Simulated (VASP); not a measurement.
# CdS (F-43m) in VASP: single point with LDA

Aim: the single point of CdS with LDA.

All numbers are computed with VASP 6.6.1; they aren't measurements. Logs are shortened: lines on timing, memory, paths and dates and some standing lists are left out, and cuts for length are marked.

### 1 The cell of the first run

It takes space group F-43m (No. 216, cubic). The conventional cell has a = 5.762 Å, b = 5.762 Å, c = 5.762 Å, α = 90.00°, β = 90.00°, γ = 90.00°. Within 3.3 Å of Cd (site symmetry -43m) lie 4 S at 2.49 Å. S (site symmetry -43m) has 4 Cd at 2.49 Å within 3.3 Å.

### 2 Single point, LDA

File INCAR:

```
SYSTEM = CdS
PREC     = Accurate       ! precision mode
ENCUT    = 500            ! plane-wave cutoff, eV
EDIFF    = 1E-6           ! SCF threshold, eV
ISMEAR   = 0              ! smearing method
SIGMA    = 0.01           ! smearing width, eV
LREAL    = .False.        ! projectors in reciprocal space
LASPH    = .True.         ! aspherical terms in the spheres
NELM     = 120            ! most SCF steps
ALGO     = Normal         ! electronic algorithm
ISIF     = 2              ! what is computed and relaxed
LWAVE    = .False.        ! write WAVECAR
LCHARG   = .False.        ! write CHGCAR
NBANDS   = 16             ! bands
GGA_COMPAT= .False.
```

File KPOINTS:

```
regular mesh
0
Gamma
  4 4 4
  0 0 0
```

File POSCAR:

```
CdS
1.0
    4.0741374110      0.0000000000      0.0000000000
    2.0370687055      3.5283064965      0.0000000000
    2.0370687055      1.1761021655      3.3265192663
Cd S
1 1
Direct
    0.0000000000      0.0000000000      0.0000000000
    0.2500000000      0.2500000000      0.2500000000
```

Potentials or basis: VASP PAW LDA potentials, release 64 (Cd, S).

The run is started by

```bash
$ cat potpaw_LDA.64/Cd/POTCAR potpaw_LDA.64/S/POTCAR > POTCAR
$ mpirun -np 1 vasp_std > vasp.out
```

OUTCAR:

```text
SYSTEM = CdS
   PREC = Accurate
   ENCUT = 500
   EDIFF = 1E-6
   ISMEAR = 0
   LREAL = .False.
   LASPH = .True.
   NELM = 120
   ISIF = 2

 ion  position               nearest neighbor table
   1  0.000  0.000  0.000-   2 2.49   2 2.49   2 2.49   2 2.49
   2  0.250  0.250  0.250-   1 2.49   1 2.49   1 2.49   1 2.49

  LATTYP: Found a face centered cubic cell.
 ALAT       =     5.7617003817

  Lattice vectors:

 A1 = (   4.0741374110,   0.0000000000,   0.0000000000)
 A2 = (   2.0370687055,   3.5283064965,   0.0000000000)
 A3 = (   2.0370687055,   1.1761021655,   3.3265192663)

Analysis of symmetry for initial positions (statically):
=====================================================================
 Subroutine PRICEL returns:
 Original cell was already a primitive cell.

 Routine SETGRP: Setting up the symmetry group for a
 face centered cubic supercell.

 Subroutine GETGRP returns: Found 24 space group operations
 (whereof 24 operations were pure point group operations)
 out of a pool of 48 trial point group operations.

The static configuration has the point symmetry T_d .

Analysis of symmetry for dynamics (positions and initial velocities):
=====================================================================
 Subroutine PRICEL returns:
 Original cell was already a primitive cell.

 Routine SETGRP: Setting up the symmetry group for a
 face centered cubic supercell.

 Subroutine GETGRP returns: Found 24 space group operations
 (whereof 24 operations were pure point group operations)
 out of a pool of 48 trial point group operations.

The dynamic configuration has the point symmetry T_d .

 Subroutine INISYM returns: Found 24 space group operations
 (whereof 24 operations are pure point group operations),
 and found     1 'primitive' translations

----------------------------------------------------------------------------------------

                                     Primitive cell

  volume of cell :      47.8181

  direct lattice vectors                    reciprocal lattice vectors
     4.074137411  0.000000000  0.000000000     0.245450730 -0.141711045 -0.100204841
     2.037068705  3.528306496  0.000000000     0.000000000  0.283422090 -0.100204841
     2.037068705  1.176102165  3.326519266     0.000000000  0.000000000  0.300614522

  length of vectors
     4.074137411  4.074137411  4.074137411     0.300614522  0.300614522  0.300614522

  position of ions in fractional coordinates (direct lattice)
     0.000000000  0.000000000  0.000000000
     0.250000000  0.250000000  0.250000000

  ion indices of the primitive-cell ions
   primitive index   ion index
                 1           1
                 2           2

----------------------------------------------------------------------------------------

 KPOINTS: regular mesh

Automatic generation of k-mesh.
 Grid dimensions read from file:
 generate k-points for:    4    4    4

 Generating k-lattice:

  Cartesian coordinates                     Fractional coordinates (reciprocal lattice)
     0.061362682 -0.035427761 -0.025051210     0.250000000  0.000000000 -0.000000000
     0.000000000  0.070855522 -0.025051210     0.000000000  0.250000000 -0.000000000
     0.000000000  0.000000000  0.075153631     0.000000000  0.000000000  0.250000000

  Length of vectors
     0.075153631  0.075153631  0.075153631

  Shift w.r.t. Gamma in fractional coordinates (k-lattice)
     0.000000000  0.000000000  0.000000000

 Subroutine IBZKPT returns following result:
 ===========================================

 Found      8 irreducible k-points:

 Following reciprocal coordinates:
            Coordinates               Weight
  0.000000  0.000000  0.000000      1.000000
  0.250000 -0.000000  0.000000      8.000000
  0.500000 -0.000000  0.000000      4.000000
  0.250000  0.250000  0.000000      6.000000
  0.500000  0.250000  0.000000     24.000000
 -0.250000  0.250000 -0.000000     12.000000
  0.500000  0.500000  0.000000      3.000000
 -0.250000  0.500000  0.250000      6.000000
   k-points           NKPTS =      8   k-points in BZ     NKDIM =      8   number of bands    NBANDS=     16
   number of dos      NEDOS =    301   number of ions     NIONS =      2
   total plane-waves  NPLWV =  27000
   dimension x,y,z NGX =    30 NGY =   30 NGZ =   30
   dimension x,y,z NGXF=    60 NGYF=   60 NGZF=   60
   ions per type =               1   1
   NGX,Y,Z   is equivalent  to a cutoff of  12.24, 12.24, 12.24 a.u.
   NGXF,Y,Z  is equivalent  to a cutoff of  24.48, 24.48, 24.48 a.u.
 SYSTEM =  CdS
   PREC   = accura    normal or accurate (medium, high low for compatibility)
   ISTART =      0    job   : 0-new  1-cont  2-samecut
   ICHARG =      2    charge: 1-file 2-atom 10-const
   ISPIN  =      1    spin polarized calculation?
   LNONCOLLINEAR =      F non collinear calculations
   LSORBIT =      F    spin-orbit coupling
   LASPH  =      T    aspherical Exc in radial PAW
   ENCUT  =  500.0 eV  36.75 Ry    6.06 a.u.   7.43  7.43  7.43*2*pi/ulx,y,z
   NELM   =    120;   NELMIN=  2; NELMDL= -5     # of ELM steps
   EDIFF  = 0.1E-05   stopping-criterion for ELM
   LREAL  =      F    real-space projection
[... 7 lines left out ...]
   TEBEG  =    0.0;   TEEND  =   0.0 temperature during run
   PSTRESS=    0.0 pullay stress
   NELECT =      18.0000    total number of electrons
   NUPDOWN=      -1.0000    fix difference up-down
   EMIN   =  10.00;   EMAX   =-10.00  energy-range for DOS
   EFERMI =   0.00;   METHOD = LEGACY
   ISMEAR =     0;   SIGMA  =   0.01  broadening in eV -4-tet -1-fermi 0-gaus
   EFERMI_NEDOS =   21; number of points for ismear=-14 and -15
   IALGO  =     38    algorithm
   IMIX   =      4    mixing-type and parameters
     AMIX     =   0.40;   BMIX     =  1.00
     AMIX_MAG =   1.60;   BMIX_MAG =  1.00
  volume/ion in A,a.u.               =      23.91       161.35
  Fermi-wavevector in a.u.,A,eV,Ry     =   1.182048  2.233746 19.010559  1.397237
  Thomas-Fermi vector in A             =   2.318309
   LORBIT       =      0    0 simple, 1 ext, 2 COOP (PROOUT), +10 PAW based schemes
   GGA     = CA    functional components
   LHFCALC =     F    Hartree Fock is set to
   AEXX    =    0.0000 exact exchange contribution
   IVDW    =     0    specifies the selected vdW correction
   LEPSILON=     F    determine dielectric tensor
   LRPA    =     F    only Hartree local field effects (RPA)
 non-spin polarized calculation
 Gauss-broadening in eV      SIGMA  =   0.01
  energy-cutoff  :      500.00
  volume of cell :       47.82
 maximum number of plane-waves:      1243
 NGX is ok and might be reduce to    30

 number of electron      18.0000008 magnetization

 Free energy of the ion-electron system (eV)
  ---------------------------------------------------
  ext. energy  EPLUGINS =         0.00000000
  ---------------------------------------------------
  free energy    TOTEN  =        -7.36580450 eV

  energy without entropy =       -7.36580450  energy(sigma->0) =       -7.36580450

 E-fermi :   1.5402     XC(G=0):  -9.7488

 val. band max:        1.4847048956   @ k =   0.0000   0.0000   0.0000
 cond. band min:       2.4395588213   @ k =   0.0000   0.0000   0.0000
 fundamental gap:      0.9548539257
 Fermi energy:         1.5401529405

 k-point     1 :       0.0000    0.0000    0.0000
  band No.  band energies     occupation
      1     -11.1066      2.00000
      2      -6.4655      2.00000
      3      -6.4655      2.00000
      4      -6.4655      2.00000
      5      -5.9321      2.00000
      6      -5.9321      2.00000
      7       1.4847      2.00000
      8       1.4847      2.00000
      9       1.4847      2.00000
     10       2.4396      0.00000
     11       7.8151      0.00000
     12       7.8151      0.00000
     13       7.8151      0.00000
     14      12.7436      0.00000
     15      12.9703      0.00000
     16      12.9703      0.00000

 k-point     2 :       0.2500   -0.0000    0.0000
  band No.  band energies     occupation
      1     -10.8661      2.00000
      2      -6.3868      2.00000
      3      -6.3868      2.00000
      4      -6.2129      2.00000
      5      -5.9280      2.00000
      6      -5.9280      2.00000
      7      -1.1905      2.00000
      8       1.0463      2.00000
      9       1.0463      2.00000
     10       4.1114      0.00000
     11       7.5994      0.00000
     12       8.3507      0.00000
     13       8.3507      0.00000
     14      12.0381      0.00000
     15      12.0381      0.00000
     16      12.5633      0.00000

 k-point     3 :       0.5000   -0.0000    0.0000
  band No.  band energies     occupation
      1     -10.6257      2.00000
      2      -6.3333      2.00000
      3      -6.3333      2.00000
      4      -5.8898      2.00000
      5      -5.8898      2.00000
      6      -5.5103      2.00000
      7      -3.2774      2.00000
      8       0.6577      2.00000
      9       0.6577      2.00000
     10       4.3038      0.00000
     11       8.3074      0.00000
     12       8.3074      0.00000
     13       8.8070      0.00000
     14      12.3438      0.00000
     15      14.0374      0.00000
     16      14.0374      0.00000

 k-point     4 :       0.2500    0.2500    0.0000
  band No.  band energies     occupation
      1     -10.7881      2.00000
      2      -6.2984      2.00000
      3      -6.2893      2.00000
      4      -6.2893      2.00000
      5      -5.9563      2.00000
      6      -5.8827      2.00000
      7      -0.9722      2.00000
      8       0.3570      2.00000
      9       0.3570      2.00000
     10       4.9465      0.00000
     11       6.0730      0.00000
     12       9.5062      0.00000
     13       9.5062      0.00000
     14       9.6923      0.00000
     15      13.3376      0.00000
     16      16.1347      0.00000

 k-point     5 :       0.5000    0.2500    0.0000
  band No.  band energies     occupation
      1     -10.5534      2.00000
      2      -6.2793      2.00000
      3      -6.2023      2.00000
      4      -6.0415      2.00000
      5      -5.8728      2.00000
      6      -5.4789      2.00000
      7      -2.6712      2.00000
      8      -0.6765      2.00000
      9       0.0036      2.00000
     10       5.5091      0.00000
     11       6.8455      0.00000
     12       8.8847      0.00000
     13       9.7870      0.00000
     14      11.8233      0.00000
     15      14.1675      0.00000
     16      15.1515      0.00000

 k-point     6 :      -0.2500    0.2500   -0.0000
  band No.  band energies     occupation
      1     -10.6300      2.00000
      2      -6.3013      2.00000
      3      -6.2815      2.00000
      4      -5.9696      2.00000
      5      -5.9469      2.00000
      6      -5.6672      2.00000
      7      -2.2477      2.00000
      8      -0.7593      2.00000
      9       0.6377      2.00000
     10       5.6922      0.00000
     11       7.4071      0.00000
     12       8.0443      0.00000
     13       9.0326      0.00000
     14      11.6173      0.00000
     15      13.7473      0.00000
     16      14.8869      0.00000

 k-point     7 :       0.5000    0.5000    0.0000
  band No.  band energies     occupation
      1     -10.4779      2.00000
      2      -6.2504      2.00000
      3      -6.0766      2.00000
      4      -6.0766      2.00000
      5      -5.8329      2.00000
      6      -5.4425      2.00000
      7      -2.7491      2.00000
      8      -0.5779      2.00000
      9      -0.5779      2.00000
     10       4.7075      0.00000
     11       5.6734      0.00000
     12      10.5941      0.00000
     13      12.2375      0.00000
     14      12.2375      0.00000
     15      13.8350      0.00000
     16      14.9878      0.00000

 k-point     8 :      -0.2500    0.5000    0.2500
  band No.  band energies     occupation
      1     -10.4801      2.00000
      2      -6.2170      2.00000
      3      -6.1869      2.00000
      4      -5.9782      2.00000
      5      -5.9270      2.00000
      6      -5.2198      2.00000
      7      -2.7113      2.00000
      8      -1.0340      2.00000
      9      -0.9089      2.00000
     10       6.7033      0.00000
     11       6.9260      0.00000
     12       8.5560      0.00000
     13       9.2905      0.00000
     14      12.5866      0.00000
     15      14.6005      0.00000
     16      14.8724      0.00000

------------------------ aborting loop because EDIFF is reached ----------------------------------------

  FORCE on cell =-STRESS in cart. coord.  units (eV):
  Direction    XX          YY          ZZ          XY          YZ          ZX
  --------------------------------------------------------------------------------------
  -------------------------------------------------------------------------------------
  Total        0.1653078      0.1653078      0.1653078     -0.0000000     -0.0000000     -0.0000000
  in kB        5.5387513      5.5387513      5.5387513     -0.0000000     -0.0000000     -0.0000000
  external PRESSURE =       5.5387513 kB  Pullay stress =       0.0000000 kB

 VOLUME and BASIS-vectors are now :
 -----------------------------------------------------------------------------
  energy-cutoff  :      500.00
  volume of cell :       47.82
      direct lattice vectors                 reciprocal lattice vectors
     4.074137411  0.000000000  0.000000000     0.245450730 -0.141711045 -0.100204841
     2.037068705  3.528306496  0.000000000     0.000000000  0.283422090 -0.100204841
     2.037068705  1.176102165  3.326519266     0.000000000  0.000000000  0.300614522

 POSITION                                       TOTAL-FORCE (eV/Angst)
 -----------------------------------------------------------------------------------
      0.00000      0.00000      0.00000         0.000000     -0.000000      0.000000
      2.03707      1.17610      0.83163        -0.000000      0.000000     -0.000000
 -----------------------------------------------------------------------------------
    total drift:                               -0.000000     -0.000000     -0.000000

  FREE ENERGIE OF THE ION-ELECTRON SYSTEM (eV)
  ---------------------------------------------------
  free  energy   TOTEN  =        -7.3658044955 eV

  energy  without entropy=       -7.3658044955  energy(sigma->0) =       -7.36580450
```

Wall time 11 s (1 thread of Intel Xeon 8481C, shared host); peak memory 0.14 GiB.

Results:

```yaml
Free_energy: -7.3658 eV
Pressure: 0.6 GPa
Band_gap_on_the_k_mesh: 0.95 eV
```

Levels at points of the mesh, in eV from the valence-band top:
| k point | band 5 | band 6 | band 7 | band 8 | band 9 | band 10 | band 11 | band 12 | band 13 | band 14 |
| --- | --- | --- | --- | --- | --- | --- | --- | --- | --- | --- |
| (0.00, 0.00, 0.00) | -7.42 | -7.42 | 0.00 | 0.00 | 0.00 | 0.95 | 6.33 | 6.33 | 6.33 | 11.26 |
| (0.50, 0.00, 0.00) | -7.37 | -7.00 | -4.76 | -0.83 | -0.83 | 2.82 | 6.82 | 6.82 | 7.32 | 10.86 |
| (0.50, 0.50, 0.00) | -7.32 | -6.93 | -4.23 | -2.06 | -2.06 | 3.22 | 4.19 | 9.11 | 10.75 | 10.75 |

Caveat: the k points lie up to 0.47 Å⁻¹ apart.
